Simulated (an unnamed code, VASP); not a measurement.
GaP: VASP beside the unnamed code

POSCAR

```
GaP
1.0
    1.9430151800      1.1218003300      6.4308101000
   -1.9430151800      1.1218003300      6.4308101000
    0.0000000000     -2.2436006700      6.4308101000
Ga P
2 2
Direct
    0.4353720004      0.4353720004      0.4353719985
    0.5646280011      0.5646280011      0.5646279986
    0.0573890000      0.0573890000      0.0573889997
    0.9426110015      0.9426110015      0.9426109973
```

Contents of INCAR.step1:

```
SYSTEM = GaP
ALGO = Normal
EDIFF = 1E-4
ENCUT = 520
GGA = PE
ISMEAR = 0
LASPH = .TRUE.
LCHARG = .FALSE.
LREAL = .FALSE.
LWAVE = .TRUE.
NBANDS = 26
NELM = 80
PREC = Accurate
SIGMA = 0.01
```

INCAR.step2

```
SYSTEM = GaP
ALGO = Normal
EDIFF = 1E-6
ENCUT = 520
ISIF = 2
ISMEAR = 0
ISTART = 1
LASPH = .TRUE.
LCHARG = .FALSE.
LMIXTAU = .TRUE.
LREAL = .FALSE.
LWAVE = .FALSE.
METAGGA = R2SCAN
NBANDS = 26
NELM = 80
PREC = Accurate
SIGMA = 0.01
```

KPOINTS

```
k-points
0
G
  6 6 6
  0 0 0
```

Input for the unnamed code:

```yaml
crystal:
  lattice:
    - [1.94301518, 1.12180033, 6.4308101]
    - [-1.94301518, 1.12180033, 6.4308101]
    - [0.0, -2.24360067, 6.4308101]
  atoms:
    - { symbol: Ga, position: [0.43537200040987184, 0.43537200040987184, 0.43537199846936603] }
    - { symbol: Ga, position: [0.5646280010758352, 0.5646280010758352, 0.5646279985592196] }
    - { symbol: P, position: [0.05738899995636813, 0.05738899995636813, 0.0573889997005784] }
    - { symbol: P, position: [0.942611001529339, 0.942611001529339, 0.9426109973280075] }
kpoints:
  mp_grid:
    grid: [6, 6, 6]
hamiltonian:
  xc: r2scan
  pseudopotentials:
    kind: nc
scf:
  n_extra_bands: 16
  lower_state_search: light
  mixing:
    algorithm: broyden
    preconditioner: resta
  occupations:
    method: fixed
  eigensolver:
    kind: auto
output:
  eigenvalues: true
```

Alike in both runs: task single point; functional r2SCAN; k mesh 6 × 6 × 6; no spin polarisation.

```csv
,VASP,unnamed code
version,VASP 6.6.1,unnamed code
potentials or method,"VASP PAW PBE potentials, release 64 (Ga_d, P), cutoff 520 eV",plane waves
occupations,"gaussian, width 0.01 eV",fixed
valence electrons in the cell,36,36
```

|  | VASP | unnamed code | unnamed code less VASP |
| --- | --- | --- | --- |
| gap on the k mesh at the Fermi level (eV) | 1.08 | 1.07 | -0.011 |

VASP's potentials were made for PBE, not for r2SCAN.

Run times:

- unnamed code: 50 s of wall time on 1 thread of an Arm Neoverse V1.

Each run was timed once on a shared host, so it is rough. A run may also have computed things that aren't shown. The unnamed code was a development build. These times show the scale of the cost.
